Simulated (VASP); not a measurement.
# GaBiSe4 (F-43m) in VASP: a series of runs, part 2 of 2

VASP 6.6.1. The steps go on from the part before.

## (3) Single point, PBE

This run uses another cell than the first one, of 23.79 Å³/atom.

Contents of INCAR:

```
SYSTEM = GaBiSe4
ALGO = Normal ; EDIFF = 1E-6
ENCUT = 500 ; GGA = PE
GGA_COMPAT = .False. ; ISIF = 2
ISMEAR = 0 ; LASPH = .True.
LCHARG = .False. ; LREAL = .False.
LWAVE = .False. ; NBANDS = 35
NELM = 120 ; PREC = Accurate
SIGMA = 0.15
```

Contents of KPOINTS:

```
k-points
0
Gamma
  3 3 3
  0 0 0
```

Contents of POSCAR:

```
GaBiSe4
1.0
    0.0000000000      4.1480074889      4.1480074889
    4.1480074889      0.0000000000      4.1480074889
    4.1480074889      4.1480074889      0.0000000000
Ga Bi Se
1 1 4
Direct
    0.2500000000      0.2500000000      0.2500000000
    0.0000000000      0.0000000000      0.0000000000
    0.1092415625      0.6302528125      0.6302528125
    0.6302528125      0.6302528125      0.6302528125
    0.6302528125      0.1092415625      0.6302528125
    0.6302528125      0.6302528125      0.1092415625
```

Potentials or basis: VASP PAW PBE potentials, release 64 (Ga_d, Bi_d, Se).

Command:

```console
$ cat potpaw_PBE.64/Ga_d/POTCAR potpaw_PBE.64/Bi_d/POTCAR potpaw_PBE.64/Se/POTCAR > POTCAR
$ mpirun -np 1 vasp_std > vasp.out
```

OUTCAR:

```text
SYSTEM = GaBiSe4
   EDIFF = 1E-6
   ENCUT = 500
   GGA = PE
   ISIF = 2
   ISMEAR = 0
   LASPH = .True.
   LREAL = .False.
   NELM = 120
   PREC = Accurate

 ion  position               nearest neighbor table
   1  0.250  0.250  0.250-
   2  0.000  0.000  0.000-
   3  0.109  0.630  0.630-
   4  0.630  0.630  0.630-
   5  0.630  0.109  0.630-
   6  0.630  0.630  0.109-

  LATTYP: Found a face centered cubic cell.
 ALAT       =     8.2960149778

  Lattice vectors:

 A1 = (   0.0000000000,   4.1480074889,   4.1480074889)
 A2 = (   4.1480074889,   0.0000000000,   4.1480074889)
 A3 = (   4.1480074889,   4.1480074889,   0.0000000000)

Analysis of symmetry for initial positions (statically):
=====================================================================
 Subroutine PRICEL returns:
 Original cell was already a primitive cell.

 Routine SETGRP: Setting up the symmetry group for a
 face centered cubic supercell.

 Subroutine GETGRP returns: Found 24 space group operations
 (whereof 24 operations were pure point group operations)
 out of a pool of 48 trial point group operations.

The static configuration has the point symmetry T_d .

Analysis of symmetry for dynamics (positions and initial velocities):
=====================================================================
 Subroutine PRICEL returns:
 Original cell was already a primitive cell.

 Routine SETGRP: Setting up the symmetry group for a
 face centered cubic supercell.

 Subroutine GETGRP returns: Found 24 space group operations
 (whereof 24 operations were pure point group operations)
 out of a pool of 48 trial point group operations.

The dynamic configuration has the point symmetry T_d .

 Subroutine INISYM returns: Found 24 space group operations
 (whereof 24 operations are pure point group operations),
 and found     1 'primitive' translations

----------------------------------------------------------------------------------------

                                     Primitive cell

  volume of cell :     142.7410

  direct lattice vectors                    reciprocal lattice vectors
     0.000000000  4.148007489  4.148007489    -0.120539802  0.120539802  0.120539802
     4.148007489  0.000000000  4.148007489     0.120539802 -0.120539802  0.120539802
     4.148007489  4.148007489  0.000000000     0.120539802  0.120539802 -0.120539802

  length of vectors
     5.866168448  5.866168448  5.866168448     0.208781061  0.208781061  0.208781061

  position of ions in fractional coordinates (direct lattice)
     0.250000000  0.250000000  0.250000000
     0.000000000  0.000000000  0.000000000
     0.109241563  0.630252812  0.630252812
     0.630252812  0.630252812  0.630252812
     0.630252812  0.109241563  0.630252812
     0.630252812  0.630252812  0.109241563

  ion indices of the primitive-cell ions
   primitive index   ion index
                 1           1
                 2           2
                 3           3
                 4           4
                 5           5
                 6           6

----------------------------------------------------------------------------------------

 KPOINTS: k-points

Automatic generation of k-mesh.
 Grid dimensions read from file:
 generate k-points for:    3    3    3

 Generating k-lattice:

  Cartesian coordinates                     Fractional coordinates (reciprocal lattice)
    -0.040179934  0.040179934  0.040179934     0.333333333  0.000000000  0.000000000
     0.040179934 -0.040179934  0.040179934     0.000000000  0.333333333  0.000000000
     0.040179934  0.040179934 -0.040179934     0.000000000  0.000000000  0.333333333

  Length of vectors
     0.069593687  0.069593687  0.069593687

  Shift w.r.t. Gamma in fractional coordinates (k-lattice)
     0.000000000  0.000000000  0.000000000

 Subroutine IBZKPT returns following result:
 ===========================================

 Found      4 irreducible k-points:

 Following reciprocal coordinates:
            Coordinates               Weight
  0.000000  0.000000  0.000000      1.000000
  0.333333  0.000000  0.000000      8.000000
  0.333333  0.333333  0.000000      6.000000
 -0.333333  0.333333  0.000000     12.000000
   k-points           NKPTS =      4   k-points in BZ     NKDIM =      4   number of bands    NBANDS=     35
   number of dos      NEDOS =    301   number of ions     NIONS =      6
   total plane-waves  NPLWV = 110592
   dimension x,y,z NGX =    48 NGY =   48 NGZ =   48
   dimension x,y,z NGXF=    96 NGYF=   96 NGZF=   96
   ions per type =               1   1   4
   NGX,Y,Z   is equivalent  to a cutoff of  13.60, 13.60, 13.60 a.u.
   NGXF,Y,Z  is equivalent  to a cutoff of  27.21, 27.21, 27.21 a.u.
 SYSTEM =  GaBiSe4
   PREC   = accura    normal or accurate (medium, high low for compatibility)
   ISTART =      0    job   : 0-new  1-cont  2-samecut
   ICHARG =      2    charge: 1-file 2-atom 10-const
   ISPIN  =      1    spin polarized calculation?
   LNONCOLLINEAR =      F non collinear calculations
   LSORBIT =      F    spin-orbit coupling
   LASPH  =      T    aspherical Exc in radial PAW
   ENCUT  =  500.0 eV  36.75 Ry    6.06 a.u.  10.70 10.70 10.70*2*pi/ulx,y,z
   NELM   =    120;   NELMIN=  2; NELMDL= -5     # of ELM steps
   EDIFF  = 0.1E-05   stopping-criterion for ELM
   LREAL  =      F    real-space projection
[... 7 lines left out ...]
   TEBEG  =    0.0;   TEEND  =   0.0 temperature during run
   PSTRESS=    0.0 pullay stress
   NELECT =      52.0000    total number of electrons
   NUPDOWN=      -1.0000    fix difference up-down
   EMIN   =  10.00;   EMAX   =-10.00  energy-range for DOS
   EFERMI =   0.00;   METHOD = LEGACY
   ISMEAR =     0;   SIGMA  =   0.15  broadening in eV -4-tet -1-fermi 0-gaus
   EFERMI_NEDOS =   21; number of points for ismear=-14 and -15
   IALGO  =     38    algorithm
   IMIX   =      4    mixing-type and parameters
     AMIX     =   0.40;   BMIX     =  1.00
     AMIX_MAG =   1.60;   BMIX_MAG =  1.00
  volume/ion in A,a.u.               =      23.79       160.54
  Fermi-wavevector in a.u.,A,eV,Ry     =   1.169212  2.209489 18.599920  1.367056
  Thomas-Fermi vector in A             =   2.305687
   LORBIT       =      0    0 simple, 1 ext, 2 COOP (PROOUT), +10 PAW based schemes
   GGA     = PE    functional components
   LHFCALC =     F    Hartree Fock is set to
   AEXX    =    0.0000 exact exchange contribution
   IVDW    =     0    specifies the selected vdW correction
   LEPSILON=     F    determine dielectric tensor
   LRPA    =     F    only Hartree local field effects (RPA)
 non-spin polarized calculation
 Gauss-broadening in eV      SIGMA  =   0.15
  energy-cutoff  :      500.00
  volume of cell :      142.74
 maximum number of plane-waves:      3695
 NGX is ok and might be reduce to    48

 number of electron      51.9999985 magnetization

 Free energy of the ion-electron system (eV)
  ---------------------------------------------------
  ext. energy  EPLUGINS =         0.00000000
  ---------------------------------------------------
  free energy    TOTEN  =       -18.45544851 eV

  energy without entropy =      -18.42190597  energy(sigma->0) =      -18.43867724

 E-fermi :   5.4269     XC(G=0): -10.1373

 val. band max:        5.3589380921   @ k =  -0.3333   0.3333   0.0000
 cond. band min:       5.6888241657   @ k =   0.3333   0.3333   0.0000
 fundamental gap:      0.3298860736
 Fermi energy:         5.4269190912

 k-point     1 :       0.0000    0.0000    0.0000
  band No.  band energies     occupation
      1     -18.0968      2.00000
      2     -18.0968      2.00000
      3     -18.0968      2.00000
      4     -18.0865      2.00000
      5     -18.0865      2.00000
      6     -10.1151      2.00000
[... 27 lines left out ...]
     34      10.3100      0.00000
     35      11.9535      0.00000

 k-point     2 :       0.3333    0.0000    0.0000
  band No.  band energies     occupation
      1     -18.0968      2.00000
      2     -18.0964      2.00000
      3     -18.0964      2.00000
      4     -18.0866      2.00000
      5     -18.0866      2.00000
      6      -9.7100      2.00000
[... 27 lines left out ...]
     34       9.5115      0.00000
     35      12.7802      0.00000

 k-point     3 :       0.3333    0.3333    0.0000
  band No.  band energies     occupation
      1     -18.0971      2.00000
      2     -18.0961      2.00000
      3     -18.0961      2.00000
      4     -18.0871      2.00000
      5     -18.0863      2.00000
      6      -9.6820      2.00000
[... 27 lines left out ...]
     34       8.9362      0.00000
     35      11.9945      0.00000

 k-point     4 :      -0.3333    0.3333    0.0000
  band No.  band energies     occupation
      1     -18.0969      2.00000
      2     -18.0962      2.00000
      3     -18.0961      2.00000
      4     -18.0869      2.00000
      5     -18.0865      2.00000
      6      -9.6647      2.00000
[... 27 lines left out ...]
     34       8.8950      0.00000
     35      12.3681      0.00000

------------------------ aborting loop because EDIFF is reached ----------------------------------------

  FORCE on cell =-STRESS in cart. coord.  units (eV):
  Direction    XX          YY          ZZ          XY          YZ          ZX
  --------------------------------------------------------------------------------------
  -------------------------------------------------------------------------------------
  Total        0.4171169      0.4171169      0.4171169      0.0000000      0.0000000      0.0000000
  in kB        4.6818747      4.6818747      4.6818747      0.0000000      0.0000000      0.0000000
  external PRESSURE =       4.6818747 kB  Pullay stress =       0.0000000 kB

 VOLUME and BASIS-vectors are now :
 -----------------------------------------------------------------------------
  energy-cutoff  :      500.00
  volume of cell :      142.74
      direct lattice vectors                 reciprocal lattice vectors
     0.000000000  4.148007489  4.148007489    -0.120539802  0.120539802  0.120539802
     4.148007489  0.000000000  4.148007489     0.120539802 -0.120539802  0.120539802
     4.148007489  4.148007489  0.000000000     0.120539802  0.120539802 -0.120539802

 POSITION                                       TOTAL-FORCE (eV/Angst)
 -----------------------------------------------------------------------------------
      2.07400      2.07400      2.07400        -0.000000     -0.000000     -0.000000
      0.00000      0.00000      0.00000        -0.000000     -0.000000     -0.000000
      5.22859      3.06743      3.06743        -0.046521      0.046521      0.046521
      5.22859      5.22859      5.22859        -0.046521     -0.046521     -0.046521
      3.06743      5.22859      3.06743         0.046521     -0.046521      0.046521
      3.06743      3.06743      5.22859         0.046521      0.046521     -0.046521
 -----------------------------------------------------------------------------------
    total drift:                                0.000000      0.000000      0.000000

  FREE ENERGIE OF THE ION-ELECTRON SYSTEM (eV)
  ---------------------------------------------------
  free  energy   TOTEN  =       -18.4554485138 eV

  energy  without entropy=      -18.4219059729  energy(sigma->0) =      -18.43867724
```

Wall time 27 s (1 thread of Intel Xeon 8481C, shared host); peak memory 0.32 GiB.

What came out:

```
Free energy            : -18.4554 eV
Pressure               : 0.5 GPa
Largest force          : 0.081 eV/Å
Band gap on the k mesh : zero (bands 26 and 27 overlap by 1.18 eV)
```

Forces on the atoms (eV/Å):
```
Ga   0.000  0.000  0.000
Bi   0.000  0.000  0.000
Se  -0.047  0.047  0.047
Se  -0.047 -0.047 -0.047
Se   0.047 -0.047  0.047
Se   0.047  0.047 -0.047
```

Caveat: the k points lie up to 0.44 Å⁻¹ apart, too coarse for converged energies and pressures of a metal; spin-orbit coupling is left out, which moves the levels of the heavy elements.

The gap in the log of VASP goes by the Fermi energy; the results here count the filled bands.